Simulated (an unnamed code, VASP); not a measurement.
## GaAs in VASP and in the unnamed code

INCAR

```
SYSTEM = GaAs
ALGO = Normal
EDIFF = 1E-8
ENCUT = 520
GGA = CA
ISIF = 2
ISMEAR = -1
LASPH = .TRUE.
LCHARG = .FALSE.
LEFG = .TRUE.
LREAL = .FALSE.
LWAVE = .FALSE.
NBANDS = 16
NELM = 60
PREC = Accurate
SIGMA = 0.05
```

KPOINTS

```
k-points
0
G
  11 11 11
  0 0 0
```

POSCAR

```
GaAs
1.0
    0.0000000000      2.8268500000      2.9116555000
    2.8268500000      0.0000000000      2.9116555000
    2.8268500000      2.8268500000      0.0000000000
Ga As
1 1
Direct
    0.0000000000      0.0000000000      0.0000000000
    0.7500000000      0.7500000000      0.7500000000
```

Input for the unnamed code:

```yaml
crystal:
  lattice:
    - [0.0, 2.82685, 2.9116555]
    - [2.82685, 0.0, 2.9116555]
    - [2.82685, 2.82685, 0.0]
  atoms:
    - { symbol: Ga, position: [0.0, 0.0, 0.0] }
    - { symbol: As, position: [0.75, 0.75, 0.75] }
kpoints:
  mp_grid: { grid: [11, 11, 11] }
scf:
  occupations: { method: fermi_dirac, width: 0.05 }
hamiltonian:
  xc: lda
  pseudopotentials: { kind: all_electron, datasets: crystal }
output:
  forces: true
  stress: true
  eigenvalues: true
  efg: { contact_densities: true }
```

Change from the starting cell: zz strain of +3 %, crystal datasets.

Alike in both runs: task electric field gradients; functional LDA; k mesh 11 × 11 × 11; occupations fermi-dirac, width 0.05 eV; no spin polarisation.

```csv
,VASP,unnamed code
version,VASP 6.6.1,unnamed code
potentials or method,"VASP PAW LDA potentials, release 64 (Ga_d, As), cutoff 520 eV","all-electron PAW with datasets made for the crystal, scalar-relativistic"
```

VASP gave:

```
pressure (GPa)                                                : -3.4
traceless stress, the component that is largest in VASP (GPa) : -1.28
size of Vzz on the site where it differs most (V/Å²)          : 4.7
```

Problem. Which values does the unnamed code return?

Solution. Pressure (GPa): -3.6; traceless stress, the component that is largest in VASP (GPa): -1.28; size of Vzz on the site where it differs most (V/Å²): 5.3.

LDA's correlation is that of Perdew and Zunger in VASP and of Perdew and Wang (1992) in the unnamed code. The unnamed code ran all-electron here, and VASP with PAW potentials.

Time and hardware:

- unnamed code: 11 s of wall time on 1 thread of an Intel Xeon 6975P-C (Granite Rapids), started by `dft run input.yaml --threads 1 --pin off --max-ram 3072MiB --backend cpu --events-out ev --progress --plain --runs-dir out`.

Each run was timed once on a shared host, so it is rough. A time includes anything else that the run computed. The unnamed code was a development build.
